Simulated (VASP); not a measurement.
# Co in VASP: notebook

Aim: see how the results for Co move with the level of theory and the settings. Levels: BLYP+D3(BJ), PBEsol+D3(BJ). Tasks: single point, relaxation of cell and atoms.

Program: VASP 6.6.1. These are calculated values, not measurements. Logs are shortened: lines on timing, memory, paths and dates and some standing lists are left out, and cuts for length are marked.

## (1) The cell of the first run

The structure is hexagonal, space group P6_3/mmc (No. 194). Conventional cell: a = 2.472 Å, b = 2.472 Å, c = 3.996 Å, α = 90.00°, β = 90.00°, γ = 120.00°. Co (site symmetry -6m2) has 12 Co at 2.46 to 2.47 Å within 3.2 Å.

## (2) Single point, BLYP+D3(BJ), collinear spin, ferromagnetic start

The input, INCAR:

```
PREC = Accurate
ENCUT = 520
EDIFF = 1E-6
ISMEAR = -1
SIGMA = 0.1
LREAL = F
LASPH = T
NELM = 150
ALGO = Normal
ISIF = 2
LWAVE = F
LCHARG = F
ISPIN = 2
MAGMOM = 2.5 2.5
LORBIT = 11
LMAXMIX = 4
GGA = B5
ALDAX = 1.0
AGGAX = 1.0
AGGAC = 1.0
ALDAC = 0.0
IVDW = 12
VDW_S6 = 1.0
VDW_S8 = 2.6996
VDW_A1 = 0.4298
VDW_A2 = 4.2359
NBANDS = 20
```

The input, KPOINTS:

```
regular mesh
0
Gamma
  14 14 8
```

The input, POSCAR:

```
Co
1.0
    2.4718577392     -0.0000002869      0.0000000000
   -1.2359286212      2.1406917402      0.0000000000
    0.0000000000      0.0000000000      3.9961800447
Co
2
Direct
    0.6666666667      0.3333333333      0.2500066766
    0.3333333333      0.6666666667      0.7499933234
```

Potentials or basis: VASP PAW PBE potentials, release 64 (Co).

Run with:

```bash
$ cat potpaw_PBE.64/Co/POTCAR > POTCAR
$ mpirun -np 1 vasp_std > vasp.out
```

OUTCAR:

```text
PREC = Accurate
   ENCUT = 520
   EDIFF = 1E-6
   ISMEAR = -1
   LREAL = F
   LASPH = T
   NELM = 150
   ISIF = 2
   ISPIN = 2
   LORBIT = 11
   GGA = B5
   IVDW = 12
 IVDW          = 12

 ion  position               nearest neighbor table
   1  0.667  0.333  0.250-   2 2.46   2 2.46   2 2.46   2 2.46   2 2.46   2 2.46
   2  0.333  0.667  0.750-   1 2.46   1 2.46   1 2.46   1 2.46   1 2.46   1 2.46

  LATTYP: Found a hexagonal cell.
 ALAT       =     2.4718577392
 C/A-ratio  =     1.6166707256

  Lattice vectors:

 A1 = (   2.4718577392,  -0.0000002869,   0.0000000000)
 A2 = (  -1.2359286212,   2.1406917402,   0.0000000000)
 A3 = (   0.0000000000,   0.0000000000,   3.9961800447)

Analysis of symmetry for initial positions (statically):
=====================================================================
 Subroutine PRICEL returns:
 Original cell was already a primitive cell.

 Routine SETGRP: Setting up the symmetry group for a
 hexagonal supercell.

 Subroutine GETGRP returns: Found 12 space group operations
 (whereof 12 operations were pure point group operations)
 out of a pool of 24 trial point group operations.

The static configuration has the point symmetry D_3d.

Analysis of symmetry for dynamics (positions and initial velocities):
=====================================================================
 Subroutine PRICEL returns:
 Original cell was already a primitive cell.

 Routine SETGRP: Setting up the symmetry group for a
 hexagonal supercell.

 Subroutine GETGRP returns: Found 12 space group operations
 (whereof 12 operations were pure point group operations)
 out of a pool of 24 trial point group operations.

The dynamic configuration has the point symmetry D_3d.

Analysis of structural, dynamic, and magnetic symmetry:
=====================================================================
 Subroutine PRICEL returns:
 Original cell was already a primitive cell.

 Routine SETGRP: Setting up the symmetry group for a
 hexagonal supercell.

 Subroutine GETGRP returns: Found 12 space group operations
 (whereof 12 operations were pure point group operations)
 out of a pool of 24 trial point group operations.

The overall configuration has the point symmetry D_3d.

 Subroutine INISYM returns: Found 12 space group operations
 (whereof 12 operations are pure point group operations),
 and found     1 'primitive' translations

----------------------------------------------------------------------------------------

                                     Primitive cell

  volume of cell :      21.1457

  direct lattice vectors                    reciprocal lattice vectors
     2.471857739 -0.000000287  0.000000000     0.404554053  0.233569329  0.000000000
    -1.235928621  2.140691740  0.000000000     0.000000054  0.467138752  0.000000000
     0.000000000  0.000000000  3.996180045     0.000000000  0.000000000  0.250238975

  length of vectors
     2.471857739  2.471857739  3.996180045     0.467138752  0.467138752  0.250238975

  position of ions in fractional coordinates (direct lattice)
     0.666666667  0.333333333  0.250006677
     0.333333333  0.666666667  0.749993323

  ion indices of the primitive-cell ions
   primitive index   ion index
                 1           1
                 2           2

----------------------------------------------------------------------------------------

 KPOINTS: regular mesh

Automatic generation of k-mesh.
 Grid dimensions read from file:
 generate k-points for:   14   14    8

 Generating k-lattice:

  Cartesian coordinates                     Fractional coordinates (reciprocal lattice)
     0.028896718  0.016683523  0.000000000     0.071428571  0.000000000  0.000000000
     0.000000004  0.033367054  0.000000000     0.000000000  0.071428571  0.000000000
     0.000000000  0.000000000  0.031279872     0.000000000  0.000000000  0.125000000

  Length of vectors
     0.033367054  0.033367054  0.031279872

  Shift w.r.t. Gamma in fractional coordinates (k-lattice)
     0.000000000  0.000000000  0.000000000

 Subroutine IBZKPT returns following result:
 ===========================================

 Found    168 irreducible k-points:

 Following reciprocal coordinates:
            Coordinates               Weight
  0.000000  0.000000  0.000000      1.000000
  0.071429 -0.000000  0.000000      6.000000
  0.142857 -0.000000  0.000000      6.000000
  0.214286 -0.000000  0.000000      6.000000
  0.285714  0.000000  0.000000      6.000000
  0.357143  0.000000  0.000000      6.000000
[... 16 lines left out ...]
  0.285714  0.285714  0.000000      6.000000
  0.357143  0.285714  0.000000      6.000000
 [... further k-points ...]
   k-points           NKPTS =    168   k-points in BZ     NKDIM =    168   number of bands    NBANDS=     20
   number of dos      NEDOS =    301   number of ions     NIONS =      2
   total plane-waves  NPLWV =   9720
   dimension x,y,z NGX =    18 NGY =   18 NGZ =   30
   dimension x,y,z NGXF=    36 NGYF=   36 NGZF=   60
   ions per type =               2
   NGX,Y,Z   is equivalent  to a cutoff of  12.11, 12.11, 12.48 a.u.
   NGXF,Y,Z  is equivalent  to a cutoff of  24.21, 24.21, 24.96 a.u.
 SYSTEM =  unknown system
   PREC   = accura    normal or accurate (medium, high low for compatibility)
   ISTART =      0    job   : 0-new  1-cont  2-samecut
   ICHARG =      2    charge: 1-file 2-atom 10-const
   ISPIN  =      2    spin polarized calculation?
   LNONCOLLINEAR =      F non collinear calculations
   LSORBIT =      F    spin-orbit coupling
   LASPH  =      T    aspherical Exc in radial PAW
   ENCUT  =  520.0 eV  38.22 Ry    6.18 a.u.   4.60  4.60  7.43*2*pi/ulx,y,z
   NELM   =    150;   NELMIN=  2; NELMDL= -5     # of ELM steps
   EDIFF  = 0.1E-05   stopping-criterion for ELM
   LREAL  =      F    real-space projection
   EDIFFG = 0.1E-04   stopping-criterion for IOM
   NSW    =      0    number of steps for IOM
   IBRION =     -1    ionic relax: 0-MD 1-quasi-New 2-CG
   NFREE  =      0    steps in history (QN), initial steepest desc. (CG)
   ISIF   =      2    stress and relaxation
   ISYM   =      2    0-nonsym 1-usesym 2-fastsym
   POTIM  = 0.5000    time-step for ionic-motion
   TEBEG  =    0.0;   TEEND  =   0.0 temperature during run
   PSTRESS=    0.0 pullay stress
   NELECT =      18.0000    total number of electrons
   NUPDOWN=      -1.0000    fix difference up-down
   EMIN   =  10.00;   EMAX   =-10.00  energy-range for DOS
   EFERMI =   0.00;   METHOD = LEGACY
   ISMEAR =    -1;   SIGMA  =   0.10  broadening in eV -4-tet -1-fermi 0-gaus
   EFERMI_NEDOS =   21; number of points for ismear=-14 and -15
   IALGO  =     38    algorithm
   IMIX   =      4    mixing-type and parameters
     AMIX     =   0.40;   BMIX     =  1.00
     AMIX_MAG =   1.60;   BMIX_MAG =  1.00
  volume/ion in A,a.u.               =      10.57        71.35
  Fermi-wavevector in a.u.,A,eV,Ry     =   1.551523  2.931953 32.752252  2.407223
  Thomas-Fermi vector in A             =   2.656030
   LORBIT       =     11    0 simple, 1 ext, 2 COOP (PROOUT), +10 PAW based schemes
   GGA     = B5    functional components
   LHFCALC =     F    Hartree Fock is set to
   AEXX    =    0.0000 exact exchange contribution
   IVDW    =    12    specifies the selected vdW correction
   LEPSILON=     F    determine dielectric tensor
   LRPA    =     F    only Hartree local field effects (RPA)
 spin polarized calculation
  energy-cutoff  :      520.00
  volume of cell :       21.15
 maximum number of plane-waves:       582
   NGX =  9   NGY =  9   NGZ = 15

 number of electron      17.9999985 magnetization       3.0644202

 Free energy of the ion-electron system (eV)
  ---------------------------------------------------
  ext. energy  EPLUGINS =         0.00000000
  ---------------------------------------------------
  free energy    TOTEN  =       -12.08702145 eV

  energy without entropy =      -12.02629731  energy(sigma->0) =      -12.05665938

 E-fermi :  11.1035     XC(G=0): -12.9506

 val. band max:       11.0976095853   @ k =   0.2143   0.1429   0.3750
 cond. band min:      11.1127784084   @ k =   0.2143  -0.0000   0.0000
 fundamental gap:      0.0151688231
 Fermi energy:        11.1034922602

 spin component 1

 k-point     1 :       0.0000    0.0000    0.0000
  band No.  band energies     occupation
      1       2.2049      1.00000
      2       5.9273      1.00000
      3       8.5144      1.00000
      4       8.5364      1.00000
      5       8.5364      1.00000
      6       8.8618      1.00000
[... 12 lines left out ...]
     19      37.6226      0.00000
     20      37.6226      0.00000
[... 507 lines left out ...]
 k-point    24 :       0.3571    0.2857    0.0000
  band No.  band energies     occupation
      1       6.7669      1.00000
      2       7.1193      1.00000
      3       7.1578      1.00000
      4       7.5619      1.00000
      5       8.2208      1.00000
      6       8.3441      1.00000
[... 12 lines left out ...]
     19      28.3002      0.00000
     20      44.3055      0.00000

 [... further k-points ...]

 spin component 2

 k-point     1 :       0.0000    0.0000    0.0000
  band No.  band energies     occupation
      1       2.2416      1.00000
      2       6.8169      1.00000
      3      10.0240      0.99998
      4      10.0477      0.99997
      5      10.0477      0.99997
      6      10.4225      0.99890
[... 12 lines left out ...]
     19      37.9526      0.00000
     20      37.9526      0.00000
[... 507 lines left out ...]
 k-point    24 :       0.3571    0.2857    0.0000
  band No.  band energies     occupation
      1       7.9908      1.00000
      2       8.0800      1.00000
      3       8.2333      1.00000
      4       8.4823      1.00000
      5       9.6210      1.00000
      6       9.7287      1.00000
[... 12 lines left out ...]
     19      28.6742      0.00000
     20      44.5431      0.00000

 [... further k-points ...]

------------------------ aborting loop because EDIFF is reached ----------------------------------------

 Edisp (eV)   -1.95861

 E8    (eV) :    -1.4439

  FORCE on cell =-STRESS in cart. coord.  units (eV):
  Direction    XX          YY          ZZ          XY          YZ          ZX
  --------------------------------------------------------------------------------------
  -------------------------------------------------------------------------------------
  Total      -0.05947    -0.05947    -0.06695     0.00000    -0.00000     0.00000
  in kB      -4.50573    -4.50573    -5.07277     0.00000    -0.00000     0.00000
  external pressure =       -4.69 kB  Pullay stress =        0.00 kB

 VOLUME and BASIS-vectors are now :
 -----------------------------------------------------------------------------
  energy-cutoff  :      520.00
  volume of cell :       21.15
      direct lattice vectors                 reciprocal lattice vectors
     2.471857739 -0.000000287  0.000000000     0.404554053  0.233569329  0.000000000
    -1.235928621  2.140691740  0.000000000     0.000000054  0.467138752  0.000000000
     0.000000000  0.000000000  3.996180045     0.000000000  0.000000000  0.250238975

 POSITION                                       TOTAL-FORCE (eV/Angst)
 -----------------------------------------------------------------------------------
      1.23593      0.71356      0.99907         0.000000      0.000000     -0.000438
      0.00000      1.42713      2.99711        -0.000000     -0.000000      0.000438
 -----------------------------------------------------------------------------------
    total drift:                                0.000000     -0.000000      0.000000

  FREE ENERGIE OF THE ION-ELECTRON SYSTEM (eV)
  ---------------------------------------------------
  free  energy   TOTEN  =       -14.0456324591 eV

  energy  without entropy=      -13.9849083208  energy(sigma->0) =      -14.01527039

 total charge

# of ion       s       p       d       tot
------------------------------------------
    1        0.494   0.522   7.336   8.352
    2        0.494   0.522   7.336   8.352
--------------------------------------------------
tot          0.989   1.045  14.671  16.705

 magnetization (x)

# of ion       s       p       d       tot
------------------------------------------
    1       -0.016  -0.049   1.608   1.543
    2       -0.016  -0.049   1.608   1.543
--------------------------------------------------
tot         -0.031  -0.099   3.217   3.087
```

Wall time 61 s (1 thread of Intel Xeon 6975P-C (Granite Rapids), shared host); peak memory 0.21 GiB.

What came out:

| Item | Value |
| --- | --- |
| Free energy | -14.0456 eV |
| Pressure | -0.5 GPa |
| Net moment | 3.06 μB per cell |
| Site moments | Co +1.54 μB |
| Valence electrons inside the program's atomic spheres | Co 8.35 |
| Dispersion energy per atom | -0.979 eV |

Levels at points of the mesh, in eV from the Fermi level:
Spin up:
| k point | band 8 | band 9 | band 10 | band 11 | band 12 | band 13 |
| --- | --- | --- | --- | --- | --- | --- |
| (0.00, 0.00, 0.00) | -1.88 | -1.88 | -0.72 | -0.72 | 0.15 | 6.68 |
| (0.50, 0.00, 0.00) | -0.58 | -0.49 | -0.43 | 1.53 | 3.57 | 10.05 |
| (0.00, 0.00, 0.50) | -2.64 | -1.05 | -1.05 | -1.05 | -1.05 | 15.51 |
| (0.50, 0.00, 0.50) | -0.95 | -0.49 | -0.49 | 1.83 | 1.83 | 7.60 |
Spin down:
```csv
k point,band 3,band 4,band 5,band 6,band 7,band 8,band 9,band 10,band 11,band 12
"(0.00, 0.00, 0.00)",-1.08,-1.06,-1.06,-0.68,-0.68,-0.25,-0.25,0.15,1.03,1.03
"(0.50, 0.00, 0.00)",-3.34,-1.74,-1.22,-1.09,-0.68,1.16,1.30,1.33,2.66,4.49
"(0.00, 0.00, 0.50)",-1.60,-1.60,-1.13,-1.13,-1.13,-1.13,0.67,0.67,0.67,0.67
"(0.50, 0.00, 0.50)",-2.48,-2.48,-0.12,-0.12,0.33,0.33,1.26,1.26,2.37,2.37
```

Caveat: the PAW data sets were made with another functional, which shifts forces and pressure a little.

## (3) Relaxation of cell and atoms, PBEsol+D3(BJ), collinear spin, ferromagnetic start

This run uses another cell than the first one, of 10.89 Å³/atom.

The input, INCAR:

```
ALGO     = Normal         # electronic algorithm
EDIFF    = 1E-7           # SCF threshold, eV
EDIFFG   = -0.02          # ionic threshold
ENCUT    = 600            # plane-wave cutoff, eV
GGA      = PS             # functional
IBRION   = 2              # ionic algorithm
ISIF     = 3              # what is computed and relaxed
ISMEAR   = -1             # smearing method
ISPIN    = 2              # spin polarisation
IVDW     = 12             # dispersion correction
LASPH    = T              # aspherical terms in the spheres
LCHARG   = F              # write CHGCAR
LMAXMIX  = 4              # l up to which the mixer works
LORBIT   = 11             # projections on sites
LREAL    = F              # projectors in reciprocal space
LWAVE    = F              # write WAVECAR
MAGMOM   = 2.5 2.5        # initial moments
NELM     = 150            # most SCF steps
NSW      = 80             # ionic steps
PREC     = Accurate       # precision mode
SIGMA    = 0.1            # smearing width, eV
```

The input, KPOINTS:

```
k-points
0
Gamma
  14 14 8
```

The input, POSCAR:

```
Co
1.0
    2.4873650000      0.0000000000      0.0000000000
   -1.2436820000      2.1541210000      0.0000000000
    0.0000000000      0.0000000000      4.0632900000
Co
2
Direct
    0.6666666667      0.3333333333      0.2598610000
    0.3333333333      0.6666666667      0.7401390000
```

Potentials or basis: VASP PAW PBE potentials, release 64 (Co).

Run with:

```bash
$ cat potpaw_PBE.64/Co/POTCAR > POTCAR
$ mpirun -np 1 vasp_std > vasp.out
```

Run time: 4.6 min. Hardware: 1 thread of Intel Xeon 6975P-C (Granite Rapids), shared host; peak memory 0.25 GiB.

It converged, with:

| Property | Result |
| --- | --- |
| Free energy | -16.3115 eV |
| Relaxed volume | 10.06 Å³/atom |
| Relaxed cell | a = 2.431 Å, b = 2.431 Å, c = 3.932 Å, α = 90.00°, β = 90.00°, γ = 120.00° |
| Space group after relaxing (to 0.1 Å) | P6_3/mmc (No. 194) |
| Energy gained by relaxing | 56.7 meV/atom |
| Ionic steps | 8 |
| Pressure after relaxing | 0.0 GPa |
| Net moment | 3.04 μB per cell |
| Site moments | Co +1.52 μB |
| Valence electrons inside the program's atomic spheres | Co 8.43 |
| Dispersion energy per atom | -0.410 eV |

Forces on the atoms (eV/Å):
```
Co   0.000  0.000 -0.003
Co   0.000  0.000  0.003
```

Stress tensor (GPa, compression positive):
```
 0.06  0.00  0.00
 0.00  0.06  0.00
 0.00  0.00 -0.08
```

Step by step:
```tsv
step	energy change (eV)	largest force (eV/Å)	pressure (GPa)	volume (Å³)
1	0.0000	0.4613	-15.98	21.77
2	0.0160	0.4867	26.38	18.53
3	-0.0972	0.5406	0.84	20.11
4	-0.0973	0.5408	1.26	20.07
5	-0.1128	0.0629	1.10	20.04
6	-0.1130	0.0015	1.15	20.04
7	-0.1129	0.0049	-1.38	20.23
8	-0.1133	0.0029	0.01	20.12
```

Final structure:
```cif
data_structure
_symmetry_space_group_name_H-M 'P 1'
_symmetry_Int_Tables_number 1
_cell_length_a 2.4308
_cell_length_b 2.4308
_cell_length_c 3.9323
_cell_angle_alpha 90.000
_cell_angle_beta 90.000
_cell_angle_gamma 120.000
_cell_volume 20.12
loop_
_atom_site_label
_atom_site_type_symbol
_atom_site_fract_x
_atom_site_fract_y
_atom_site_fract_z
_atom_site_occupancy
Co1 Co 0.66667 0.33333 0.25004 1
Co2 Co 0.33333 0.66667 0.74996 1
```

Levels at points of the mesh, in eV from the Fermi level:
Spin up:
```
           k point  band 7  band 8  band 9  band 10  band 11  band 12  band 13  band 14
(0.00, 0.00, 0.00)   -2.30   -1.90   -1.90    -0.66    -0.66    -0.18     7.05    22.56
(0.50, 0.00, 0.00)   -2.20   -0.51   -0.40    -0.34     1.54     3.72    10.26    11.01
(0.00, 0.00, 0.50)   -2.73   -2.73   -1.01    -1.01    -1.01    -1.01    15.86    15.87
(0.50, 0.00, 0.50)   -0.97   -0.97   -0.40    -0.40     1.70     1.70     7.96     7.97
```
Spin down:
```tsv
k point	band 4	band 5	band 6	band 7	band 8	band 9	band 10	band 11
(0.00, 0.00, 0.00)	-1.14	-1.14	-0.73	-0.73	-0.25	-0.25	-0.14	1.10
(0.50, 0.00, 0.00)	-2.00	-1.30	-1.19	-0.74	1.25	1.40	1.44	2.75
(0.00, 0.00, 0.50)	-1.75	-1.21	-1.21	-1.21	-1.21	0.73	0.73	0.73
(0.50, 0.00, 0.50)	-2.69	-0.13	-0.13	0.24	0.24	1.36	1.36	2.38
```

Caveat: the PAW data sets were made with another functional, which shifts forces and pressure a little.
